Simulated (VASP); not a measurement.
Wanted: the native input for a VASP 6.6.1 run.

| Property | Result |
| --- | --- |
| Task | single point |
| Functional | PBEsol |
| Potentials or basis | VASP PAW PBE potentials, release 64 (Zn, Se) |
| Cutoff | 500 eV |
| k mesh | 4 × 4 × 4 |
| Occupations | gaussian, width 0.01 eV |
| Spin | no spin polarisation |
| Dipole correction | no |
| Further INCAR settings | ALGO = Normal; EDIFF = 1e-06; NBANDS = 16 |

The structure of ZnSe lies in POSCAR:

```
ZnSe
1.0
    0.0000000000      2.8090970710      2.8260349316
    2.8090970710      0.0000000000      2.8260349316
    2.8090970710      2.8090970710      0.0000000000
Zn Se
1 1
Direct
    0.0000000000      0.0000000000      0.0000000000
    0.2500000000      0.2500000000      0.2500000000
```

The input as run:

INCAR

```
SYSTEM = ZnSe
PREC = Accurate ; ENCUT = 500
EDIFF = 1E-6 ; ISMEAR = 0
SIGMA = 0.01 ; LREAL = .False.
LASPH = .True. ; NELM = 120
ALGO = Normal ; ISIF = 2
LWAVE = .False. ; LCHARG = .True.
GGA = PS ; LELF = .True.
LVHAR = .True. ; NBANDS = 16
GGA_COMPAT = .False.
```

KPOINTS

```
Automatic mesh
0
Gamma
  4 4 4
  0 0 0
```

Potentials or basis: VASP PAW PBE potentials, release 64 (Zn, Se).

Launch:

```sh
$ cat potpaw_PBE.64/Zn/POTCAR potpaw_PBE.64/Se/POTCAR > POTCAR
$ mpirun -np 1 vasp_std > vasp.out
```

Results of the run:

```json
{
 "Pressure": "0.8 GPa",
 "Band gap on the k mesh": "1.23 eV"
}
```

Caveat: the k points lie up to 0.48 Å⁻¹ apart; the PAW data sets were made with another functional, which shifts forces and pressure a little.

It took 15 s on 1 thread of Intel Xeon 8259CL, with other jobs on the host, peak memory 0.17 GiB.
